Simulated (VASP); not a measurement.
# Li2DyBrO4 (P4/mmm) in VASP: single point with PBE

Aim: the single point of Li2DyBrO4 with PBE.

Program: VASP 6.6.1. These are calculated values, not measurements. Logs are shortened: lines on timing, memory, paths and dates and some standing lists are left out, and cuts for length are marked.

### Step 1. The cell of the first run

It takes space group P4/mmm (No. 123, tetragonal). Conventional cell: a = 3.518 Å, b = 3.518 Å, c = 8.308 Å, α = 90.00°, β = 90.00°, γ = 90.00°. Within 2.9 Å of Dy (site symmetry 4/mmm) lie 8 O at 2.16 Å. Br (site symmetry 4/mmm) has 8 Li at 3.13 Å and 8 O at 3.40 Å and 4 Br at 3.52 Å and 2 Dy at 4.15 Å within 4.2 Å. Within 2.7 Å of Li (site symmetry 4mm) lie 4 O at 2.03 Å. O (site symmetry 2mm) has 2 Li at 2.03 Å and 2 Dy at 2.16 Å and 5 O at 2.49 Å within 2.7 Å.

### Step 2. Single point, PBE

POSCAR reads:

```
Li2DyBrO4
1.0
    3.5184597500      0.0000000000      0.0000000000
    0.0000000000      3.5184597500      0.0000000000
    0.0000000000      0.0000000000      8.3083198500
Dy Br Li O
1 1 2 4
Direct
    0.0000000000      0.0000000000      0.0000000000
    0.0000000000      0.0000000000      0.5000000000
    0.5000000000      0.5000000000      0.7277000000
    0.5000000000      0.5000000000      0.2723000000
    0.5000000000      0.0000000000      0.8500000000
    0.0000000000      0.5000000000      0.8500000000
    0.5000000000      0.0000000000      0.1500000000
    0.0000000000      0.5000000000      0.1500000000
```

INCAR.step1 reads:

```
SYSTEM = Li2DyBrO4
ALGO = Normal
EDIFF = 1E-6
ENCUT = 520
GGA = PE
ISIF = 2
ISMEAR = 1
LASPH = .TRUE.
LCHARG = .TRUE.
LMAXMIX = 6
LREAL = .FALSE.
LWAVE = .FALSE.
NBANDS = 38
NELM = 100
PREC = Accurate
SIGMA = 0.1464
```

KPOINTS.step1 reads:

```
k-points
0
G
  7 7 3
  0 0 0
```

INCAR.step2 reads:

```
SYSTEM = Li2DyBrO4
ALGO = Normal
EDIFF = 1E-6
ENCUT = 520
GGA = PE
ICHARG = 11
ISIF = 2
ISMEAR = -5
LASPH = .TRUE.
LCHARG = .FALSE.
LMAXMIX = 6
LORBIT = 11
LREAL = .FALSE.
LWAVE = .FALSE.
NBANDS = 38
NEDOS = 1001
NELM = 100
PREC = Accurate
SIGMA = 0.1464
```

KPOINTS.step2 reads:

```
k-points
0
G
  11 11 5
  0 0 0
```

Potentials or basis: VASP PAW PBE potentials, release 64 (Dy, Br, Li_sv, O).

Run with:

```bash
$ cat potpaw_PBE.64/Dy/POTCAR potpaw_PBE.64/Br/POTCAR potpaw_PBE.64/Li_sv/POTCAR potpaw_PBE.64/O/POTCAR > POTCAR
$ cp INCAR.step1 INCAR
$ cp KPOINTS.step1 KPOINTS
$ mpirun -np 1 vasp_std > vasp.out
$ cp INCAR.step2 INCAR
$ cp KPOINTS.step2 KPOINTS
$ mpirun -np 1 vasp_std > vasp.out
```

OUTCAR:

```text
SYSTEM = Li2DyBrO4
   EDIFF = 1E-6
   ENCUT = 520
   GGA = PE
   ICHARG = 11
   ISIF = 2
   ISMEAR = -5
   LASPH = .TRUE.
   LORBIT = 11
   LREAL = .FALSE.
   NELM = 100
   PREC = Accurate

 ion  position               nearest neighbor table
   1  0.000  0.000  0.000-   5 2.16   6 2.16   7 2.16   8 2.16   6 2.16   8 2.16   5 2.16   7 2.16

   2  0.000  0.000  0.500-
   3  0.500  0.500  0.728-   5 2.03   6 2.03   5 2.03   6 2.03
   4  0.500  0.500  0.272-   7 2.03   8 2.03   7 2.03   8 2.03
   5  0.500  0.000  0.850-   3 2.03   3 2.03   1 2.16   1 2.16
   6  0.000  0.500  0.850-   3 2.03   3 2.03   1 2.16   1 2.16
   7  0.500  0.000  0.150-   4 2.03   4 2.03   1 2.16   1 2.16
   8  0.000  0.500  0.150-   4 2.03   4 2.03   1 2.16   1 2.16

  LATTYP: Found a simple tetragonal cell.
 ALAT       =     3.5184597500
 C/A-ratio  =     2.3613513982

  Lattice vectors:

 A1 = (   3.5184597500,   0.0000000000,   0.0000000000)
 A2 = (   0.0000000000,   3.5184597500,   0.0000000000)
 A3 = (   0.0000000000,   0.0000000000,   8.3083198500)

Analysis of symmetry for initial positions (statically):
=====================================================================
 Subroutine PRICEL returns:
 Original cell was already a primitive cell.

 Routine SETGRP: Setting up the symmetry group for a
 simple tetragonal supercell.

 Subroutine GETGRP returns: Found 16 space group operations
 (whereof 16 operations were pure point group operations)
 out of a pool of 16 trial point group operations.

The static configuration has the point symmetry D_4h.

Analysis of symmetry for dynamics (positions and initial velocities):
=====================================================================
 Subroutine PRICEL returns:
 Original cell was already a primitive cell.

 Routine SETGRP: Setting up the symmetry group for a
 simple tetragonal supercell.

 Subroutine GETGRP returns: Found 16 space group operations
 (whereof 16 operations were pure point group operations)
 out of a pool of 16 trial point group operations.

The dynamic configuration has the point symmetry D_4h.

 Subroutine INISYM returns: Found 16 space group operations
 (whereof 16 operations are pure point group operations),
 and found     1 'primitive' translations

----------------------------------------------------------------------------------------

                                     Primitive cell

  volume of cell :     102.8533

  direct lattice vectors                    reciprocal lattice vectors
     3.518459750  0.000000000  0.000000000     0.284215273  0.000000000  0.000000000
     0.000000000  3.518459750  0.000000000     0.000000000  0.284215273  0.000000000
     0.000000000  0.000000000  8.308319850     0.000000000  0.000000000  0.120361279

  length of vectors
     3.518459750  3.518459750  8.308319850     0.284215273  0.284215273  0.120361279

  position of ions in fractional coordinates (direct lattice)
     0.000000000  0.000000000  0.000000000
     0.000000000  0.000000000  0.500000000
     0.500000000  0.500000000  0.727700000
     0.500000000  0.500000000  0.272300000
     0.500000000  0.000000000  0.850000000
     0.000000000  0.500000000  0.850000000
     0.500000000  0.000000000  0.150000000
     0.000000000  0.500000000  0.150000000

  ion indices of the primitive-cell ions
   primitive index   ion index
                 1           1
                 2           2
                 3           3
                 4           4
                 5           5
                 6           6
                 7           7
                 8           8

----------------------------------------------------------------------------------------

 KPOINTS: k-points

Automatic generation of k-mesh.
 Grid dimensions read from file:
 generate k-points for:   11   11    5

 Generating k-lattice:

  Cartesian coordinates                     Fractional coordinates (reciprocal lattice)
     0.025837752  0.000000000  0.000000000     0.090909091  0.000000000  0.000000000
     0.000000000  0.025837752  0.000000000     0.000000000  0.090909091  0.000000000
     0.000000000  0.000000000  0.024072256     0.000000000  0.000000000  0.200000000

  Length of vectors
     0.025837752  0.025837752  0.024072256

  Shift w.r.t. Gamma in fractional coordinates (k-lattice)
     0.000000000  0.000000000  0.000000000

 TETIRR: Found    891 inequivalent tetrahedra from     3630

 Subroutine IBZKPT returns following result:
 ===========================================

 Found     63 irreducible k-points:

 Following reciprocal coordinates:
            Coordinates               Weight
  0.000000  0.000000  0.000000      1.000000
  0.090909  0.000000  0.000000      4.000000
  0.181818  0.000000  0.000000      4.000000
  0.272727  0.000000  0.000000      4.000000
  0.363636  0.000000  0.000000      4.000000
  0.454545  0.000000  0.000000      4.000000
[... 16 lines left out ...]
  0.090909  0.000000  0.200000      8.000000
  0.181818  0.000000  0.200000      8.000000
 [... further k-points ...]
   k-points           NKPTS =     63   k-points in BZ     NKDIM =     63   number of bands    NBANDS=     38
   number of dos      NEDOS =   1001   number of ions     NIONS =      8
   total plane-waves  NPLWV =  50176
   dimension x,y,z NGX =    28 NGY =   28 NGZ =   64
   dimension x,y,z NGXF=    56 NGYF=   56 NGZF=  128
   ions per type =               1   1   2   4
   NGX,Y,Z   is equivalent  to a cutoff of  13.23, 13.23, 12.81 a.u.
   NGXF,Y,Z  is equivalent  to a cutoff of  26.46, 26.46, 25.61 a.u.
 SYSTEM =  Li2DyBrO4
   PREC   = accura    normal or accurate (medium, high low for compatibility)
   ISTART =      0    job   : 0-new  1-cont  2-samecut
   ICHARG =     11    charge: 1-file 2-atom 10-const
   ISPIN  =      1    spin polarized calculation?
   LNONCOLLINEAR =      F non collinear calculations
   LSORBIT =      F    spin-orbit coupling
   LASPH  =      T    aspherical Exc in radial PAW
   ENCUT  =  520.0 eV  38.22 Ry    6.18 a.u.   6.54  6.54 15.45*2*pi/ulx,y,z
   NELM   =    100;   NELMIN=  2; NELMDL=  0     # of ELM steps
   EDIFF  = 0.1E-05   stopping-criterion for ELM
   LREAL  =      F    real-space projection
   EDIFFG = 0.1E-04   stopping-criterion for IOM
   NSW    =      0    number of steps for IOM
   IBRION =     -1    ionic relax: 0-MD 1-quasi-New 2-CG
   NFREE  =      0    steps in history (QN), initial steepest desc. (CG)
   ISIF   =      2    stress and relaxation
   ISYM   =      2    0-nonsym 1-usesym 2-fastsym
   POTIM  = 0.5000    time-step for ionic-motion
   TEBEG  =    0.0;   TEEND  =   0.0 temperature during run
   PSTRESS=    0.0 pullay stress
   NELECT =      57.0000    total number of electrons
   NUPDOWN=      -1.0000    fix difference up-down
   EMIN   =  10.00;   EMAX   =-10.00  energy-range for DOS
   EFERMI =   0.00;   METHOD = LEGACY
   ISMEAR =    -5;   SIGMA  =   0.15  broadening in eV -4-tet -1-fermi 0-gaus
   EFERMI_NEDOS =   21; number of points for ismear=-14 and -15
   IALGO  =     38    algorithm
   IMIX   =      4    mixing-type and parameters
     AMIX     =   0.40;   BMIX     =  1.00
     AMIX_MAG =   1.60;   BMIX_MAG =  1.00
  volume/ion in A,a.u.               =      12.86        86.76
  Fermi-wavevector in a.u.,A,eV,Ry     =   1.344705  2.541124 24.602480  1.808231
  Thomas-Fermi vector in A             =   2.472677
   LORBIT       =     11    0 simple, 1 ext, 2 COOP (PROOUT), +10 PAW based schemes
   GGA     = PE    functional components
   LHFCALC =     F    Hartree Fock is set to
   AEXX    =    0.0000 exact exchange contribution
   IVDW    =     0    specifies the selected vdW correction
   LEPSILON=     F    determine dielectric tensor
   LRPA    =     F    only Hartree local field effects (RPA)
 non-spin polarized calculation
 Fermi weights with tetrahedron method with Bloechl corrections
  energy-cutoff  :      520.00
  volume of cell :      102.85
 maximum number of plane-waves:      2807
 NGX is ok and might be reduce to    28

 number of electron      57.0000014 magnetization

 Free energy of the ion-electron system (eV)
  ---------------------------------------------------
  ext. energy  EPLUGINS =         0.00000000
  ---------------------------------------------------
  free energy    TOTEN  =       -40.73851778 eV

  energy without entropy =      -40.73851778  energy(sigma->0) =      -40.73851778

 E-fermi :   1.0433     XC(G=0): -10.0427

 val. band max:        1.0522292947   @ k =   0.3636   0.0000   0.0000
 cond. band min:       1.0096730652   @ k =   0.2727   0.2727   0.4000
 fundamental gap:     -0.0425562295
 Fermi energy:         1.0433433765

 k-point     1 :       0.0000    0.0000    0.0000
  band No.  band energies     occupation
      1     -42.3733      2.00000
      2     -42.3157      2.00000
      3     -42.3077      2.00000
      4     -19.9528      2.00000
      5     -18.3830      2.00000
      6     -18.3830      2.00000
[... 30 lines left out ...]
     37       9.9314      0.00000
     38      10.3017      0.00000

 k-point     2 :       0.0909    0.0000    0.0000
  band No.  band energies     occupation
      1     -42.3701      2.00000
      2     -42.3156      2.00000
      3     -42.3078      2.00000
      4     -19.9118      2.00000
      5     -18.6347      2.00000
      6     -18.3785      2.00000
[... 30 lines left out ...]
     37      10.0535      0.00000
     38      10.5270      0.00000

 k-point     3 :       0.1818    0.0000    0.0000
  band No.  band energies     occupation
      1     -42.3612      2.00000
      2     -42.3151      2.00000
      3     -42.3080      2.00000
      4     -19.7958      2.00000
      5     -19.1333      2.00000
      6     -18.3663      2.00000
[... 30 lines left out ...]
     37      10.3196      0.00000
     38      10.4160      0.00000

 k-point     4 :       0.2727    0.0000    0.0000
  band No.  band energies     occupation
      1     -42.3491      2.00000
      2     -42.3145      2.00000
      3     -42.3088      2.00000
      4     -19.6283      2.00000
      5     -19.6156      2.00000
      6     -18.3502      2.00000
[... 30 lines left out ...]
     37       9.6055      0.00000
     38      10.5305      0.00000
[... 703 lines left out ...]
      4     -19.9529      2.00000
      5     -18.3830      2.00000
      6     -18.3830      2.00000
[... 30 lines left out ...]
     37      10.1038      0.00000
     38      10.3387      0.00000

 k-point    23 :       0.0909    0.0000    0.2000
  band No.  band energies     occupation
      1     -42.3701      2.00000
      2     -42.3157      2.00000
      3     -42.3077      2.00000
      4     -19.9118      2.00000
      5     -18.6347      2.00000
      6     -18.3785      2.00000
[... 30 lines left out ...]
     37      10.2144      0.00000
     38      10.5645      0.00000

 k-point    24 :       0.1818    0.0000    0.2000
  band No.  band energies     occupation
      1     -42.3612      2.00000
      2     -42.3152      2.00000
      3     -42.3080      2.00000
      4     -19.7959      2.00000
      5     -19.1333      2.00000
      6     -18.3663      2.00000
[... 30 lines left out ...]
     37      10.3593      0.00000
     38      10.4567      0.00000

 [... further k-points ...]
[... 5 lines left out ...]
  --------------------------------------------------------------------------------------
  -------------------------------------------------------------------------------------
  Total        1.9262173      1.9262173     -1.2195403      0.0000000      0.0000000     -0.0000000
  in kB       30.0052655     30.0052655    -18.9971461      0.0000000      0.0000000     -0.0000000
  external PRESSURE =      13.6711283 kB  Pullay stress =       0.0000000 kB

 VOLUME and BASIS-vectors are now :
 -----------------------------------------------------------------------------
  energy-cutoff  :      520.00
  volume of cell :      102.85
      direct lattice vectors                 reciprocal lattice vectors
     3.518459750  0.000000000  0.000000000     0.284215273  0.000000000  0.000000000
     0.000000000  3.518459750  0.000000000     0.000000000  0.284215273  0.000000000
     0.000000000  0.000000000  8.308319850     0.000000000  0.000000000  0.120361279

 POSITION                                       TOTAL-FORCE (eV/Angst)
 -----------------------------------------------------------------------------------
      0.00000      0.00000      0.00000         0.000000      0.000000      0.000000
      0.00000      0.00000      4.15416         0.000000      0.000000      0.000000
      1.75923      1.75923      6.04596         0.000000      0.000000     -0.036465
      1.75923      1.75923      2.26236         0.000000      0.000000      0.036465
      1.75923      0.00000      7.06207        -0.000000      0.000000     -0.579497
      0.00000      1.75923      7.06207        -0.000000      0.000000     -0.579497
      1.75923      0.00000      1.24625         0.000000     -0.000000      0.579497
      0.00000      1.75923      1.24625         0.000000      0.000000      0.579497
 -----------------------------------------------------------------------------------
    total drift:                               -0.000000     -0.000000      0.000000

  FREE ENERGIE OF THE ION-ELECTRON SYSTEM (eV)
  ---------------------------------------------------
  free  energy   TOTEN  =       -40.7385177772 eV

  energy  without entropy=      -40.7385177772  energy(sigma->0) =      -40.73851778

 total charge

# of ion       s       p       d       f       tot
--------------------------------------------------
    1        2.129   5.959   0.816   9.086  17.991
    2        1.622   3.259   0.007   0.000   4.888
    3        2.014   0.045   0.000   0.000   2.059
    4        2.014   0.045   0.000   0.000   2.059
    5        1.598   3.319   0.000   0.000   4.917
    6        1.598   3.319   0.000   0.000   4.917
    7        1.598   3.319   0.000   0.000   4.917
    8        1.598   3.319   0.000   0.000   4.917
--------------------------------------------------
tot         14.169  22.585   0.823   9.086  46.663
```

It took 5.3 min on 1 thread of Intel Xeon 6975P-C (Granite Rapids), shared host; peak memory 0.39 GiB.

What came out:

```yaml
Valence_electrons_inside_the_program's_atomic_spheres: Dy 17.99; Br 4.89; Li 2.06; O 4.92
```

Caveat: the cutoff is under 1.25 times the usual one of these potentials, so pressure, stress and relaxed cells hold a basis-set (Pulay) error; spin-orbit coupling is left out, which moves the levels of the heavy elements; an odd number of electrons without spin polarisation forces a metal; a magnetic or distorted state may lie lower; the run has no spin polarisation; semilocal functionals describe open f shells poorly, which spoils levels, moments and volumes. Spin polarisation is off, so any magnetic state and its effect on volume and gap are missing.
